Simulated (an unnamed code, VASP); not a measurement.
## One calculation of GaSb, two programs

INCAR

```
ALGO = Normal ; EDIFF = 1E-7
ENCUT = 520 ; GGA = PE
ISIF = 2 ; ISMEAR = 0
LASPH = True ; LCHARG = False
LREAL = False ; LWAVE = False
NBANDS = 16 ; NELM = 80
PREC = Accurate ; SIGMA = 0.15
```

Contents of KPOINTS:

```
k-points
0
Gamma
  18 18 18
```

File POSCAR:

```
GaSb
1.0
   -1.6609777112      2.6839142393      2.9819949305
    1.6609777112     -2.6839142393      2.9819949305
    1.6609777112      2.6839142393     -2.9819949305
Ga Sb
1 1
Direct
    0.0000000000      0.0000000000      0.0000000000
    0.5000000000      0.5000000000      0.0000000000
```

Input for the unnamed code:

```yaml
crystal:
  lattice:
    - [-1.6609777112, 2.6839142393, 2.9819949305]
    - [1.6609777112, -2.6839142393, 2.9819949305]
    - [1.6609777112, 2.6839142393, -2.9819949305]
  atoms:
    - { symbol: Ga, position: [0.0, 0.0, 0.0] }
    - { symbol: Sb, position: [0.5, 0.5, 0.0] }
basis:
  ecutwfc: 420
kpoints:
  mp_grid: { grid: [18, 18, 18] }
hamiltonian:
  xc: pbe
  pseudopotentials: { kind: paw, paw: { folder: soft_1 } }
scf:
  occupations: { method: gaussian, width: 0.15 }
output:
  forces: true
  stress: true
  eigenvalues: true
```

Change from the starting cell: volume 26.587 Å^3 an atom, stretch along a over the lengths across it, relative to the relaxed cell 1.0000.

Alike in both runs: task single point; functional PBE; k mesh 18 × 18 × 18; occupations gaussian, width 0.15 eV; no spin polarisation.

```csv
,VASP,unnamed code
version,VASP 6.6.1,unnamed code
potentials or method,"VASP PAW PBE potentials, release 64 (Ga_d, Sb)","scalar-relativistic, plane waves, PAW"
plane-wave cutoff (eV),520,420
valence electrons in the cell,18,28
```

|  | VASP | unnamed code | unnamed code less VASP |
| --- | --- | --- | --- |
| gap on the k mesh at the Fermi level (eV) | none | none | - |
| pressure (GPa) | -4.2 | -4.2 | +0.02 |
| traceless stress, the component that is largest in VASP (GPa) | -0.16 | -0.19 | -0.027 |

A gap of «none» marks a metal or a gap that the smearing closes. With one functional, cell and mesh, what is left measures potentials, basis and numerics. VASP's potentials hold 18 valence electrons a cell and the unnamed code's 28, so a difference there can come from the potentials and not from the codes.

Spin-orbit coupling is off throughout.

Cost of the runs:

|  | unnamed code | VASP |
| --- | --- | --- |
| wall time | 15 s | not given |
| run on | 2 threads | 1 core |
| processor | Intel Xeon Platinum 8488C (Sapphire Rapids) | Intel Xeon 8259CL |
| launch command | `dft run input.yaml --threads 2 --pin off --max-ram 4096MiB --backend cpu --events-out ev --progress --plain --runs-dir out` | `mpirun -np 1 vasp_std > vasp.out` |

Each run was timed once on a host shared with other jobs, which can slow it. A time includes anything else that the run computed. The unnamed code was a development build. These times show the scale of the cost.
